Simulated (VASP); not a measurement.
# Co3C2 (P-3m1) in VASP: notebook, part 2 of 2

VASP 6.6.1.

## Step 3: Relaxation of cell and atoms, PBE

This run uses another cell than the first one, of 8.85 Å³/atom.

INCAR reads:

```
ALGO     = Normal         # electronic algorithm
EDIFF    = 1E-6           # SCF threshold, eV
EDIFFG   = -0.04          # ionic threshold
ENCUT    = 600            # plane-wave cutoff, eV
GGA      = PE             # functional
IBRION   = 2              # ionic algorithm
ISIF     = 3              # what is computed and relaxed
ISMEAR   = 0              # smearing method
LASPH    = T              # aspherical terms in the spheres
LCHARG   = F              # write CHGCAR
LREAL    = F              # projectors in reciprocal space
LWAVE    = F              # write WAVECAR
NELM     = 100            # most SCF steps
NSW      = 90             # ionic steps
PREC     = Accurate       # precision mode
SIGMA    = 0.1            # smearing width, eV
```

KPOINTS reads:

```
k-points
0
Gamma
  6 6 4
```

POSCAR reads:

```
Co3C2
1.0
    3.2018115537      0.0000000000      0.0000000000
   -1.6009057768      2.7728501436      0.0000000000
    0.0000000000      0.0000000000      4.9814986863
Co C
3 2
Direct
    0.0000000000      0.0000000000      0.0000000000
    0.3333333333      0.6666666667      0.6450000000
    0.6666666667      0.3333333333      0.3550000000
    0.3333333333      0.6666666667      0.2450000000
    0.6666666667      0.3333333333      0.7550000000
```

Potentials or basis: VASP PAW PBE potentials, release 64 (Co, C).

On the command line:

```bash
> cat potpaw_PBE.64/Co/POTCAR potpaw_PBE.64/C/POTCAR > POTCAR
> mpirun -np 1 vasp_std > vasp.out
```

OUTCAR:

```text
EDIFF = 1E-6
   EDIFFG = -0.04
   ENCUT = 600
   GGA = PE
   IBRION = 2
   ISIF = 3
   ISMEAR = 0
   LASPH = T
   LREAL = F
   NELM = 100
   NSW = 90
   PREC = Accurate

 ion  position               nearest neighbor table
   1  0.000  0.000  0.000-   4 2.22   5 2.22   4 2.22   5 2.22   5 2.22   4 2.22   2 2.56   3 2.56
                             2 2.56   3 2.56   2 2.56   3 2.56
   2  0.333  0.667  0.645-   5 1.93   5 1.93   5 1.93   4 1.99   3 2.35   3 2.35   3 2.35   1 2.56
                             1 2.56   1 2.56
   3  0.667  0.333  0.355-   4 1.93   4 1.93   4 1.93   5 1.99   2 2.35   2 2.35   2 2.35   1 2.56
                             1 2.56   1 2.56
   4  0.333  0.667  0.245-   3 1.93   3 1.93   3 1.93   2 1.99   1 2.22   1 2.22   1 2.22
   5  0.667  0.333  0.755-   2 1.93   2 1.93   2 1.93   3 1.99   1 2.22   1 2.22   1 2.22

  LATTYP: Found a hexagonal cell.
 ALAT       =     3.2018115537
 C/A-ratio  =     1.5558375634

  Lattice vectors:

 A1 = (   3.2018115537,   0.0000000000,   0.0000000000)
 A2 = (  -1.6009057768,   2.7728501436,   0.0000000000)
 A3 = (   0.0000000000,   0.0000000000,   4.9814986863)

Analysis of symmetry for initial positions (statically):
=====================================================================
 Subroutine PRICEL returns:
 Original cell was already a primitive cell.

 Routine SETGRP: Setting up the symmetry group for a
 hexagonal supercell.

 Subroutine GETGRP returns: Found 12 space group operations
 (whereof 12 operations were pure point group operations)
 out of a pool of 24 trial point group operations.

The static configuration has the point symmetry D_3d.

Analysis of symmetry for dynamics (positions and initial velocities):
=====================================================================
 Subroutine PRICEL returns:
 Original cell was already a primitive cell.

 Routine SETGRP: Setting up the symmetry group for a
 hexagonal supercell.

 Subroutine GETGRP returns: Found 12 space group operations
 (whereof 12 operations were pure point group operations)
 out of a pool of 24 trial point group operations.

[... 115 lines left out ...]
   PSTRESS=    0.0 pullay stress
   NELECT =      35.0000    total number of electrons
   NUPDOWN=      -1.0000    fix difference up-down
   EMIN   =  10.00;   EMAX   =-10.00  energy-range for DOS
   EFERMI =   0.00;   METHOD = LEGACY
   ISMEAR =     0;   SIGMA  =   0.10  broadening in eV -4-tet -1-fermi 0-gaus
   EFERMI_NEDOS =   21; number of points for ismear=-14 and -15
   IALGO  =     38    algorithm
   IMIX   =      4    mixing-type and parameters
     AMIX     =   0.40;   BMIX     =  1.00
     AMIX_MAG =   1.60;   BMIX_MAG =  1.00
  volume/ion in A,a.u.               =       8.85        59.69
  Fermi-wavevector in a.u.,A,eV,Ry     =   1.514270  2.861556 31.198363  2.293015
  Thomas-Fermi vector in A             =   2.623950
   LORBIT       =      0    0 simple, 1 ext, 2 COOP (PROOUT), +10 PAW based schemes
   GGA     = PE    functional components
   LHFCALC =     F    Hartree Fock is set to
   AEXX    =    0.0000 exact exchange contribution
   IVDW    =     0    specifies the selected vdW correction
   LEPSILON=     F    determine dielectric tensor
   LRPA    =     F    only Hartree local field effects (RPA)
 conjugate gradient relaxation of ions
 non-spin polarized calculation
 Gauss-broadening in eV      SIGMA  =   0.10
  energy-cutoff  :      600.00
  volume of cell :       44.23
 maximum number of plane-waves:      1496
 NGX is ok and might be reduce to    28
   NGX = 13   NGY = 13   NGZ = 19

--------------------------------------- Ionic step        1  -------------------------------------------

 number of electron      35.0000001 magnetization

 Free energy of the ion-electron system (eV)
  ---------------------------------------------------
  ext. energy  EPLUGINS =         0.00000000
  ---------------------------------------------------
  free energy    TOTEN  =       -37.98241769 eV

  energy without entropy =      -37.95972887  energy(sigma->0) =      -37.97107328

------------------------ aborting loop because EDIFF is reached ----------------------------------------

  FORCE on cell =-STRESS in cart. coord.  units (eV):
  Direction    XX          YY          ZZ          XY          YZ          ZX
  --------------------------------------------------------------------------------------
  -------------------------------------------------------------------------------------
  Total       -2.8291384     -2.8291384     -1.2198175     -0.0000000      0.0000000      0.0000000
  in kB     -102.4902603   -102.4902603    -44.1899228     -0.0000000      0.0000000      0.0000000
  external PRESSURE =     -83.0568145 kB  Pullay stress =       0.0000000 kB
[... 221 lines left out ...]
--------------------------------------- Ionic step        7  -------------------------------------------

 number of electron      34.9999993 magnetization

 Free energy of the ion-electron system (eV)
  ---------------------------------------------------
  ext. energy  EPLUGINS =         0.00000000
  ---------------------------------------------------
  free energy    TOTEN  =       -38.19600623 eV

  energy without entropy =      -38.17351995  energy(sigma->0) =      -38.18476309

 E-fermi :  10.7837     XC(G=0): -13.5296

 val. band max:       10.7788733193   @ k =   0.0000   0.3333   0.2500
 cond. band min:      10.7894245199   @ k =   0.0000   0.3333   0.2500
 fundamental gap:      0.0105512006
 Fermi energy:        10.7837103092

 k-point     1 :       0.0000    0.0000    0.0000
  band No.  band energies     occupation
      1      -3.8995      2.00000
      2      -1.2391      2.00000
      3       3.3056      2.00000
      4       5.2166      2.00000
      5       5.2166      2.00000
      6       5.4907      2.00000
[... 597 lines left out ...]
  FREE ENERGIE OF THE ION-ELECTRON SYSTEM (eV)
  ---------------------------------------------------
  free  energy   TOTEN  =       -38.1960062328 eV

  energy  without entropy=      -38.1735199488  energy(sigma->0) =      -38.18476309

 reached required accuracy - stopping structural energy minimisation
```

OSZICAR:

```text
N       E                     dE             d eps       ncg     rms          rms(c)
DAV:   1     0.266740317990E+03    0.26674E+03   -0.17517E+04  1016   0.233E+03
DAV:   2    -0.135471113965E+02   -0.28029E+03   -0.27275E+03  1008   0.429E+02
DAV:   3    -0.442732008553E+02   -0.30726E+02   -0.29813E+02  1448   0.156E+02
[... 76 lines left out ...]
DAV:   5    -0.381960197818E+02    0.17284E-02   -0.49063E-03  1810   0.140E+00    0.655E-02
DAV:   6    -0.381960105134E+02    0.92684E-05   -0.42963E-04  1447   0.264E-01    0.224E-02
DAV:   7    -0.381960069552E+02    0.35582E-05   -0.57520E-05  1506   0.114E-01    0.114E-02
DAV:   8    -0.381960064540E+02    0.50124E-06   -0.11028E-05  1335   0.587E-02    0.499E-03
DAV:   9    -0.381960062328E+02    0.22120E-06   -0.13091E-06   579   0.270E-02
   7 F= -.38196006E+02 E0= -.38184763E+02  d E =-.467049E-02
```

Wall time 1.9 min (1 thread of Intel Xeon 6975P-C (Granite Rapids), shared host); peak memory 0.19 GiB.

What came out:

* Free energy: -38.1960 eV
* Relaxed volume: 8.56 Å³/atom
* Relaxed cell: a = 3.137 Å, b = 3.137 Å, c = 5.020 Å, α = 90.00°, β = 90.00°, γ = 120.00°
* Space group after relaxing (to 0.1 Å): P-3m1 (No. 164)
* Energy gained by relaxing: 42.7 meV/atom
* Ionic steps: 7
* Pressure after relaxing: 0.3 GPa
* Largest force after relaxing: 0.014 eV/Å
* Band gap on the k mesh: zero (an odd number of electrons rules out a gap without spin polarisation)

Forces on the atoms (eV/Å):
```
Co   0.000  0.000  0.000
Co   0.000  0.000  0.010
Co   0.000  0.000 -0.010
C    0.000  0.000  0.014
C    0.000  0.000 -0.014
```

Step by step:
```tsv
step	energy change (eV)	largest force (eV/Å)	pressure (GPa)	volume (Å³)
1	0.0000	1.9355	-8.31	44.23
2	-0.1396	0.5046	12.54	41.35
3	-0.1907	0.4312	4.39	42.27
4	-0.2027	0.2837	-2.90	43.31
5	-0.2089	0.1265	-0.29	42.92
6	-0.2113	0.0808	-0.13	42.88
7	-0.2136	0.0137	0.29	42.79
```

Final structure:
```
Co C
1.0
     3.13742    0.00000    0.00000
    -1.56871    2.71709    0.00000
     0.00000    0.00000    5.02013
Co C
3 2
Direct
  0.00000 0.00000 0.00000
  0.33333 0.66667 0.66112
  0.66667 0.33333 0.33888
  0.33333 0.66667 0.24200
  0.66667 0.33333 0.75800
```

Levels at points of the mesh, in eV from the Fermi level:
| k point | band 15 | band 16 | band 17 | band 18 | band 19 | band 20 | band 21 |
| --- | --- | --- | --- | --- | --- | --- | --- |
| (0.00, 0.00, 0.00) | -1.08 | -0.88 | -0.88 | -0.74 | 2.85 | 3.66 | 3.66 |
| (0.50, 0.00, 0.00) | -1.12 | -0.99 | -0.80 | -0.58 | 0.08 | 0.88 | 1.16 |
| (0.00, 0.00, 0.50) | -1.41 | -1.35 | 0.06 | 0.06 | 3.16 | 3.43 | 3.43 |
| (0.50, 0.00, 0.50) | -1.27 | -1.02 | -0.87 | -0.53 | 0.90 | 1.77 | 1.82 |

Caveat: the k points lie up to 0.39 Å⁻¹ apart in the final cell, too coarse for converged energies and pressures of a metal; the run has no spin polarisation. Spin polarisation is off, so any magnetic state and its effect on volume and gap are missing.

## Step 4: Single point, PBE

INCAR reads:

```
SYSTEM = Co3C2
PREC = Accurate
ENCUT = 520
EDIFF = 1E-6
ISMEAR = 0
SIGMA = 0.1
LREAL = .False.
LASPH = .True.
NELM = 80
ALGO = Normal
ISIF = 2
LWAVE = .False.
LCHARG = .False.
GGA = PE
NBANDS = 26
```

KPOINTS reads:

```
regular mesh
0
Gamma
  12 12 8
  0 0 0
```

POSCAR reads:

```
Co3C2
1.0
    3.1390665823      0.0000000000      0.0000000000
   -1.5695332911      2.7185114045      0.0000000000
    0.0000000000      0.0000000000      5.0228793551
Co C
3 2
Direct
    0.0000000000      0.0000000000      0.0000000000
    0.3333333333      0.6666666667      0.6615888121
    0.6666666667      0.3333333333      0.3384111879
    0.3333333333      0.6666666667      0.2427971314
    0.6666666667      0.3333333333      0.7572028686
```

On the command line:

```bash
> cat potpaw_PBE.64/Co/POTCAR potpaw_PBE.64/C/POTCAR > POTCAR
> mpirun -np 1 vasp_std > vasp.out
```

Run time: 80 s. Hardware: 1 thread of Intel Xeon 6975P-C (Granite Rapids), shared host; peak memory 0.25 GiB.

It converged, with:

```
Free energy            : -38.2205 eV
Pressure               : 0.0 GPa
Largest force          : 0.030 eV/Å
Band gap on the k mesh : zero (an odd number of electrons rules out a gap without spin polarisation)
```

Forces in eV/Å, atoms in the order of the input:
```
Co   0.000  0.000  0.000
Co   0.000  0.000 -0.030
Co   0.000  0.000  0.030
C    0.000  0.000 -0.029
C    0.000  0.000  0.029
```

Stress tensor (GPa, compression positive):
```
 0.13  0.00  0.00
 0.00  0.13  0.00
 0.00  0.00 -0.27
```

Levels at points of the mesh, in eV from the Fermi level:
| k point | band 14 | band 15 | band 16 | band 17 | band 18 | band 19 | band 20 | band 21 | band 22 | band 23 |
| --- | --- | --- | --- | --- | --- | --- | --- | --- | --- | --- |
| (0.00, 0.00, 0.00) | -1.06 | -1.06 | -0.86 | -0.86 | -0.73 | 2.86 | 3.69 | 3.69 | 4.07 | 4.07 |
| (0.50, 0.00, 0.00) | -1.80 | -1.10 | -0.99 | -0.78 | -0.56 | 0.09 | 0.89 | 1.17 | 2.58 | 3.27 |
| (0.00, 0.00, 0.50) | -1.39 | -1.39 | -1.35 | 0.07 | 0.07 | 3.16 | 3.45 | 3.45 | 4.54 | 4.54 |
| (0.50, 0.00, 0.50) | -1.41 | -1.26 | -1.01 | -0.84 | -0.52 | 0.91 | 1.77 | 1.82 | 2.55 | 2.57 |

Caveat: the run has no spin polarisation. Spin polarisation is off, so any magnetic state and its effect on volume and gap are missing.

## Step 5: Overview

| task | cell | k mesh | cutoff (eV) | gap on the mesh (eV) | pressure (GPa) | largest force (eV/Å) |
| --- | --- | --- | --- | --- | --- | --- |
| single point | a = 3.136, b = 3.136, c = 5.040 Å, angles 90.0, 90.0, 120.0°, 5 atoms, atomic positions A | 6 × 6 × 4 | 520 | none | -0.1 | 0.03 |
| relaxation of cell and atoms | relaxed from a = 3.202, b = 3.202, c = 4.981 Å, angles 90.0, 90.0, 120.0°, 5 atoms, atomic positions B | 6 × 6 × 4 | 600 | none | 0.3 | 0.01 |
| single point | a = 3.139, b = 3.139, c = 5.023 Å, angles 90.0, 90.0, 120.0°, 5 atoms, atomic positions A | 12 × 12 × 8 | 520 | none | 0.0 | 0.03 |

Alike in all rows: level PBE; potentials or basis VASP PAW PBE potentials, release 64 (Co, C); no spin polarisation; smearing gaussian 0.1 eV.

Caveats: some runs use coarse meshes; the run has no spin polarisation.

Absolute energies hang on the potentials; compare differences alone.
